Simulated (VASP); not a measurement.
# LiIn32O48 (a cell with a defect) in VASP: single point with PBE

Aim: the single point of LiIn32O48 (a cell with a defect) with PBE.

Program: VASP 6.6.1. These are calculated values, not measurements. Logs are shortened: lines on timing, memory, paths and dates and some standing lists are left out, and cuts for length are marked.

**1. The cell of the first run**

The cell holds a defect, 81 atoms: a = 10.289 Å, b = 10.289 Å, c = 10.289 Å, α = 90.00°, β = 90.00°, γ = 90.00°.

**2. Single point, PBE**

INCAR reads:

```
SYSTEM = LiIn32O48
PREC = Accurate
ENCUT = 650
EDIFF = 1E-6
ISMEAR = -1
SIGMA = 0.01
LREAL = Auto
LASPH = .TRUE.
NELM = 120
ALGO = Normal
ISIF = 2
LWAVE = .FALSE.
LCHARG = .TRUE.
GGA = PE
LELF = .TRUE.
LVHAR = .TRUE.
NELECT = 706.0
NBANDS = 400
GGA_COMPAT = .FALSE.
```

KPOINTS reads:

```
regular mesh
0
G
  1 1 1
  0 0 0
```

POSCAR reads:

```
LiIn32O48
1.0
   10.2885650300      0.0000000000      0.0000000000
    0.0000000000     10.2885650300      0.0000000000
    0.0000000000      0.0000000000     10.2885650300
In O Li
32 48 1
Direct
   -0.0008621222      0.7515687540      0.5355366841
    0.5003962151      0.2506757738      0.0327082542
    0.0022251888      0.2514802591      0.4683670644
    0.4999795389      0.7494607827      0.9638591943
    0.2468583318      0.7483042560      0.2512484484
    0.7517081320      0.2510613475      0.7518181571
    0.2480848391      0.2512265795      0.7525735588
    0.7507331661      0.7502560345      0.2511264683
    0.0372097565      0.5025110873      0.2503543490
    0.5346339343     -0.0004871428      0.7513271265
    0.4608572708     -0.0158866664      0.2428429030
    0.9653065292      0.5022785962      0.7508123803
   -0.0009944050      0.7514068267      0.0347394412
    0.4975472270      0.2544444237      0.5496059930
    0.0018042361      0.2519414508      0.9634619571
    0.4998601831      0.7500000221      0.4671600934
    0.2513337859      0.0347384693      0.5017028113
    0.7505830966      0.5377390320     -0.0004246462
    0.0339099767      0.0008198422      0.7498517993
    0.5353926407      0.5036936623      0.2504842991
    0.2489326736      0.7510125054      0.7504083395
    0.7706422593      0.2613038837      0.2416366124
    0.2483773969      0.2484776052      0.2505882008
    0.7500782643      0.7522753637      0.7497505218
    0.4642093417      0.5033984802      0.7524776271
    0.9666120563     -0.0005492505      0.2521962968
    0.2506017110      0.4657915838      0.0015234389
    0.7496864701      0.9688415217      0.4997305246
    0.2476888655      0.9650453655     -0.0012380735
    0.7500078949      0.4667444863      0.5026480355
    0.2494361451      0.5358591780      0.5013358019
    0.7511319584      0.0350715575      0.0005521664
    0.3952435532      0.1561077755      0.3857012118
    0.8892294478      0.6573284982      0.8829387746
    0.1569251878      0.3829522376      0.3905865384
    0.6547109320      0.8841061872      0.8908355026
    0.3439907305      0.6175649356      0.8905367243
    0.8463602042      0.1213084620      0.3879471033
    0.1112943347      0.1559536238      0.6183982879
    0.6101685689      0.6567722496      0.1176581959
    0.3462133922      0.1135188432      0.1122831995
    0.8445077593      0.6188680328      0.6111875642
    0.3891592256      0.6564289559      0.6180332225
    0.8940235080      0.1542427924      0.1144371442
    0.1193688329      0.1101565667      0.3469094076
    0.6173272931      0.6123054072      0.8450944300
    0.3823672192      0.6108258034      0.3458161551
    0.8829604492      0.1114262287      0.8452444996
    0.3823556530      0.8900661048      0.8453482069
    0.8867596184      0.3956171719      0.3480738071
    0.3850959768      0.8385598939      0.1141895878
    0.8893725192      0.3463628786      0.6179240722
    0.1173799258      0.3920201688      0.8459821146
    0.6159300137      0.8891174788      0.3443385924
    0.1163814387      0.8896656602      0.1556216047
    0.6173559657      0.3925863314      0.6589711957
    0.1092026922      0.6557311909      0.3841417135
    0.6118426604      0.1546940701      0.8865451084
    0.1089785599      0.8459655914      0.8827842341
    0.6121889672      0.3426656671      0.3851587649
    0.3431653481      0.8825509654      0.3892032551
    0.8453076765      0.3844616804      0.8908159664
    0.3430166393      0.3853825085      0.6148574638
    0.8437313634      0.8850550075      0.1120099836
    0.1550326985      0.6171366932      0.1102359752
    0.6545234423      0.1192753311      0.6127796230
    0.1166281203      0.6117664593      0.6554780944
    0.6149352200      0.1179667909      0.1665631694
    0.3896270265      0.3457566716      0.8846652544
    0.8884891113      0.8469555253      0.3840321744
    0.1549095520      0.8839597139      0.6105795105
    0.6577693760      0.3850680817      0.1117789504
    0.1547403351      0.1181323145      0.8905109676
    0.6548974498      0.6165077425      0.3907876354
    0.3817541113      0.1111016936      0.6587108095
    0.8833598246      0.6118145710      0.1556009993
    0.3864715816      0.3855993512      0.1590300489
    0.8819942308      0.8920826153      0.6547177357
    0.1112521519      0.3449873709      0.1181208455
    0.6103608211      0.8472613017      0.6166568400
    0.5405665400      0.2066476709      0.3057298069
```

Potentials or basis: VASP PAW PBE potentials, release 64 (In_d, O, Li_sv).

Started as:

```console
> cat potpaw_PBE.64/In_d/POTCAR potpaw_PBE.64/O/POTCAR potpaw_PBE.64/Li_sv/POTCAR > POTCAR
> mpirun -np 1 vasp_gam > vasp.out
```

OUTCAR:

```text
SYSTEM = LiIn32O48
   PREC = Accurate
   ENCUT = 650
   EDIFF = 1E-6
   ISMEAR = -1
   LREAL = Auto
   LASPH = .TRUE.
   NELM = 120
   ISIF = 2
   GGA = PE
   NELECT = 706.0

 ion  position               nearest neighbor table
   1  0.999  0.752  0.536-  57 2.16  70 2.17  42 2.24  71 2.24  78 2.25  67 2.25  24 3.38  21 3.39
                            19 3.40  12 3.41  31 3.42  28 3.42   5 3.88   8 3.89  26 3.89  30 3.91
   2  0.500  0.251  0.033-  58 2.13  69 2.14  77 2.23  68 2.27  41 2.28  72 2.28  81 2.88  27 3.41
                            32 3.42  23 3.43  20 3.45  11 3.52  22 3.52   6 3.88   7 3.88  10 3.90
   3  0.002  0.251  0.468-  39 2.15  52 2.16  35 2.24  38 2.25  45 2.26  50 2.27  22 3.34  23 3.38
                            17 3.41  30 3.43  26 3.44   9 3.44   7 3.87  19 3.89  31 3.89   6 3.89
   4  0.500  0.749  0.964-  51 2.15  40 2.17  46 2.22  37 2.23  36 2.24  49 2.25  25 3.36  24 3.39
                            21 3.39  10 3.40  18 3.40  29 3.43  11 3.77  20 3.90  27 3.91   8 3.92
   5  0.247  0.748  0.251-  57 2.19  65 2.20  51 2.21  55 2.21  47 2.21  61 2.21  11 3.28   9 3.32
                            31 3.38  13 3.39  16 3.42  29 3.42  26 3.87  27 3.88   1 3.88  20 3.89
   6  0.752  0.251  0.752-  48 2.19  62 2.20  52 2.21  66 2.21  56 2.22  58 2.23  14 3.34  15 3.37
                            32 3.39  30 3.39  12 3.39  10 3.42   2 3.88  19 3.88   3 3.89  28 3.89
   7  0.248  0.251  0.753-  73 2.19  53 2.20  39 2.20  63 2.21  75 2.21  69 2.22  14 3.31  15 3.34
                            27 3.38  19 3.39  17 3.41  25 3.42   3 3.87   2 3.88  29 3.88  12 3.89
   8  0.751  0.750  0.251-  76 2.20  70 2.21  54 2.21  64 2.21  40 2.21  74 2.22  20 3.37  18 3.39
                            13 3.39  26 3.39  28 3.41  16 3.41  11 3.83   1 3.89   9 3.90  30 3.90
   9  0.037  0.503  0.250-  50 2.15  76 2.17  57 2.22  65 2.22  79 2.25  35 2.26   5 3.32  27 3.39
[... 83 lines left out ...]
  69  0.390  0.346  0.885-   2 2.14   7 2.22  27 2.24  25 2.25
  70  0.888  0.847  0.384-   1 2.17   8 2.21  26 2.22  28 2.24
  71  0.155  0.884  0.611-  17 2.16  21 2.21   1 2.24  19 2.25
  72  0.658  0.385  0.112-  18 2.17  22 2.18  20 2.26   2 2.28
  73  0.155  0.118  0.891-  29 2.15   7 2.19  15 2.22  19 2.26
  74  0.655  0.617  0.391-  30 2.16   8 2.22  20 2.22  16 2.25
  75  0.382  0.111  0.659-  10 2.17  14 2.20   7 2.21  17 2.24
  76  0.883  0.612  0.156-   9 2.17   8 2.20  18 2.24  13 2.24
  77  0.386  0.386  0.159-  20 2.17  23 2.21   2 2.23  27 2.29
  78  0.882  0.892  0.655-  19 2.16  24 2.21  28 2.24   1 2.25
  79  0.111  0.345  0.118-  15 2.17  23 2.20  27 2.24   9 2.25
  80  0.610  0.847  0.617-  16 2.16  24 2.21  10 2.23  28 2.25
  81  0.541  0.207  0.306-  60 1.78  33 1.78  68 1.86  11 2.52  22 2.52  14 2.59   2 2.88  23 3.09
                            20 3.11

  LATTYP: Found a simple cubic cell.
 ALAT       =    10.2885650300

  Lattice vectors:

 A1 = (  10.2885650300,   0.0000000000,   0.0000000000)
 A2 = (   0.0000000000,  10.2885650300,   0.0000000000)
 A3 = (   0.0000000000,   0.0000000000,  10.2885650300)

Analysis of symmetry for initial positions (statically):
=====================================================================
 Subroutine PRICEL returns:
 Original cell was already a primitive cell.

 Routine SETGRP: Setting up the symmetry group for a
[... 274 lines left out ...]
     AMIX_MAG =   1.60;   BMIX_MAG =  1.00
  volume/ion in A,a.u.               =      13.45        90.74
  Fermi-wavevector in a.u.,A,eV,Ry     =   1.416843  2.677444 27.312918  2.007443
  Thomas-Fermi vector in A             =   2.538135
   LORBIT       =      0    0 simple, 1 ext, 2 COOP (PROOUT), +10 PAW based schemes
   GGA     = PE    functional components
   LHFCALC =     F    Hartree Fock is set to
   AEXX    =    0.0000 exact exchange contribution
   IVDW    =     0    specifies the selected vdW correction
   LEPSILON=     F    determine dielectric tensor
   LRPA    =     F    only Hartree local field effects (RPA)
 non-spin polarized calculation
  energy-cutoff  :      650.00
  volume of cell :     1089.09
 maximum number of plane-waves:     20422
 NGX is ok and might be reduce to    90
   NGX = 43   NGY = 43   NGZ = 43

 number of electron     705.9999952 magnetization

 Free energy of the ion-electron system (eV)
  ---------------------------------------------------
  ext. energy  EPLUGINS =         0.00000000
  ---------------------------------------------------
  free energy    TOTEN  =      -454.56456288 eV

  energy without entropy =     -454.56456288  energy(sigma->0) =     -454.56456288

 E-fermi :   5.2949     XC(G=0): -10.7641

 val. band max:        5.0172613334   @ k =   0.0000   0.0000   0.0000
 cond. band min:       5.9377407697   @ k =   0.0000   0.0000   0.0000
 fundamental gap:      0.9204794363
 Fermi energy:         5.2949384333

 k-point     1 :       0.0000    0.0000    0.0000
  band No.  band energies     occupation
      1     -38.3422      2.00000
      2     -12.4948      2.00000
      3     -12.1513      2.00000
      4     -12.1087      2.00000
      5     -12.0859      2.00000
      6     -12.0524      2.00000
[... 357 lines left out ...]
    364      10.2343      0.00000
    365      10.2686      0.00000
 [bands above 365 left out]

------------------------ aborting loop because EDIFF is reached ----------------------------------------

  FORCE on cell =-STRESS in cart. coord.  units (eV):
  Direction    XX          YY          ZZ          XY          YZ          ZX
  --------------------------------------------------------------------------------------
  -------------------------------------------------------------------------------------
  Total       -5.2377804     -5.0301525     -5.1007724      2.3253129      1.2290786     -0.7244772
  in kB       -7.7053691     -7.3999249     -7.5038148      3.4207991      1.8081141     -1.0657882
  external PRESSURE =      -7.5363696 kB  Pullay stress =       0.0000000 kB

 VOLUME and BASIS-vectors are now :
 -----------------------------------------------------------------------------
  energy-cutoff  :      650.00
  volume of cell :     1089.09
      direct lattice vectors                 reciprocal lattice vectors
    10.288565030  0.000000000  0.000000000     0.097195284  0.000000000  0.000000000
     0.000000000 10.288565030  0.000000000     0.000000000  0.097195284  0.000000000
     0.000000000  0.000000000 10.288565030     0.000000000  0.000000000  0.097195284

 POSITION                                       TOTAL-FORCE (eV/Angst)
 -----------------------------------------------------------------------------------
     10.27970      7.73256      5.50990         0.004708      0.001875      0.002829
      5.14836      2.57909      0.33652        -0.000500      0.005405     -0.007216
      0.02289      2.58737      4.81882         0.002351      0.002342      0.007798
      5.14407      7.71088      9.91673         0.001388     -0.004194     -0.004990
      2.53982      7.69898      2.58499         0.004319      0.004744      0.009906
      7.73400      2.58306      7.73513        -0.001184      0.001564      0.002563
[... 73 lines left out ...]
      6.27974      8.71710      6.34451        -0.005352     -0.006374      0.008398
      5.56165      2.12611      3.14552        -0.237836      0.267798     -0.258888
 -----------------------------------------------------------------------------------
    total drift:                                0.014281     -0.008404     -0.056762

  FREE ENERGIE OF THE ION-ELECTRON SYSTEM (eV)
  ---------------------------------------------------
  free  energy   TOTEN  =      -454.5645628801 eV

  energy  without entropy=     -454.5645628801  energy(sigma->0) =     -454.56456288
```

Wall time 49 min (1 thread of Intel Xeon 8259CL, shared host); peak memory 1.4 GiB.

What came out:

| Item | Value |
| --- | --- |
| Free energy | -454.5646 eV |
| Largest force | 0.442 eV/Å |

Forces on the atoms (eV/Å):
```
In   0.005  0.002  0.003
In  -0.001  0.005 -0.007
In   0.002  0.002  0.008
In   0.001 -0.004 -0.005
In   0.004  0.005  0.010
In  -0.001  0.002  0.003
In   0.002 -0.003 -0.009
In   0.010 -0.004  0.010
In   0.001 -0.005  0.001
In  -0.001 -0.003  0.004
In   0.040  0.011  0.019
In   0.008 -0.001  0.006
In   0.009 -0.005 -0.008
In   0.035 -0.020 -0.006
In  -0.006 -0.009 -0.004
In   0.010 -0.008 -0.005
In  -0.010 -0.009  0.012
In   0.006 -0.008  0.000
In   0.001 -0.005 -0.001
In   0.007  0.021 -0.009
In  -0.006 -0.005  0.007
In  -0.018 -0.021  0.049
In  -0.040 -0.004 -0.013
In   0.008 -0.001  0.000
In   0.021 -0.012 -0.016
In  -0.001  0.003  0.005
In  -0.006  0.002 -0.003
In  -0.003  0.009 -0.011
In  -0.006 -0.002  0.008
In   0.008  0.009  0.003
In  -0.007 -0.007 -0.004
In  -0.007  0.000  0.026
O   -0.051 -0.013  0.016
O    0.005  0.000 -0.002
O    0.002 -0.007  0.003
O    0.006 -0.005  0.015
O   -0.001  0.008  0.012
O    0.022 -0.008  0.017
O   -0.005  0.001  0.006
O    0.002 -0.002  0.002
O    0.012  0.010  0.001
O   -0.001  0.007 -0.003
O    0.008 -0.002  0.003
O    0.010 -0.012  0.010
O    0.006 -0.011  0.003
O    0.011 -0.014 -0.006
O    0.000 -0.007 -0.003
O    0.007 -0.010  0.004
O    0.002  0.002 -0.001
O    0.001  0.007  0.015
O    0.008 -0.008  0.000
O    0.014 -0.006  0.012
O    0.001  0.006 -0.008
O    0.018 -0.016 -0.002
O    0.012  0.005  0.004
O    0.012  0.005  0.014
O   -0.003  0.003  0.004
O    0.003 -0.003 -0.013
O   -0.002 -0.009 -0.002
O    0.002  0.022  0.013
O   -0.004 -0.010  0.025
O   -0.002 -0.004  0.015
O    0.010 -0.012 -0.013
O    0.006 -0.010 -0.005
O    0.002  0.002 -0.001
O    0.018 -0.009  0.008
O    0.006 -0.012  0.003
O    0.014 -0.012 -0.018
O   -0.002  0.007 -0.005
O    0.008 -0.009  0.000
O    0.004 -0.010 -0.001
O    0.001 -0.024  0.008
O    0.014  0.001  0.010
O    0.008  0.002  0.007
O   -0.005 -0.017  0.003
O   -0.003 -0.017  0.004
O    0.010 -0.012  0.016
O   -0.002  0.008  0.003
O   -0.003 -0.001  0.005
O   -0.005 -0.006  0.008
Li  -0.238  0.268 -0.259
```

Caveat: the k points lie up to 0.61 Å⁻¹ apart; the cell carries a net charge on a neutralising background, which shifts energy and pressure; the cell is charged against a uniform background, so pressure and absolute levels hang on convention; spin-orbit coupling is left out, which moves the levels of the heavy elements.
